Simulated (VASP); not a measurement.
PbS, 4 atoms in the cell. The cell holds a slab with vacuum, 4 atoms: a = 4.151 Å, b = 4.109 Å, c = 11.770 Å, α = 94.54°, β = 93.77°, γ = 89.21°.  This cell differs from its parent crystal: equal xy, yz and zx shear strains of -1 %.

* Program: VASP 6.6.1
* Task: single point
* Functional: PBE
* Potentials or basis: VASP PAW PBE potentials, release 64 (Pb_d, S)
* Cutoff: 520 eV
* k mesh: 7 × 7 × 3
* Occupations: fermi-dirac, width 0.01 eV
* Spin: no spin polarisation
* Dipole correction: no
* Further INCAR settings: ALGO = Normal; EDIFF = 1e-07; NBANDS = 28

Potentials or basis: VASP PAW PBE potentials, release 64 (Pb_d, S).

The run is started by

```bash
$ cat potpaw_PBE.64/Pb_d/POTCAR potpaw_PBE.64/S/POTCAR > POTCAR
$ mpirun -np 1 vasp_std > vasp.out
```

Hardware: 1 thread of Intel Xeon 8259CL (shared host).

Q: Estimate the wall time of this run.

A: It took 12 min on 1 thread of Intel Xeon 8259CL, on a shared host, peak memory 0.52 GiB. Counts: scf iterations 19, k points 74.
